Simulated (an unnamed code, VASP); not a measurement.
SnO: VASP beside the unnamed code

```
Sn O
1.0
     3.80200   -0.03802    0.00000
    -0.03802    3.80200    0.00000
     0.00000    0.00000    4.83600
Sn O
2 2
Direct
  0.00000 0.50000 0.23850
  0.50000 0.00000 0.76150
  0.00000 0.00000 0.00000
  0.50000 0.50000 0.00000
```

Change from the starting cell: strain -0.0200 x Voigt [0, 0, 0, 0, 0, 1], atoms carried along.

Alike in both runs: task single point; functional LDA; k mesh 10 × 10 × 8; occupations gaussian, width 0.03 eV; no spin polarisation.

```csv
,VASP,unnamed code
version,VASP 6.6.1,unnamed code
potentials or method,"VASP PAW LDA potentials, release 64 (Sn_d, O)","scalar-relativistic, plane waves, PAW"
plane-wave cutoff (eV),520,420
valence electrons in the cell,40,40
```

The unnamed code gave:

```
gap on the k mesh at the Fermi level (eV)                     : 0.07
least direct gap on the mesh (eV)                             : 1.92
pressure (GPa)                                                : -2.8
traceless stress, the component that is largest in VASP (GPa) : 1.68
rms of the force components (eV/Å)                            : 0.106
```

Task: Estimate VASP's values.

Result: gap on the k mesh at the Fermi level (eV): 0.05; least direct gap on the mesh (eV): 1.88; pressure (GPa): -2.5; traceless stress, the component that is largest in VASP (GPa): 1.68; rms of the force components (eV/Å): 0.062.

LDA's correlation is that of Perdew and Zunger in VASP and of Perdew and Wang (1992) in the unnamed code. Atom by atom the forces differ by 0.044 eV/Å (rms over components).

How long it took:

- unnamed code: 16 s of wall time on 1 thread (processor not recorded), started by `dft run input.yaml --threads 1 --pin off --max-ram 1228MiB --backend cpu --events-out ev --progress --plain --runs-dir out`.

Each time is that of a single run on a host shared with other jobs, which can slow it. A run may also have computed things that aren't shown. The unnamed code was a development build.
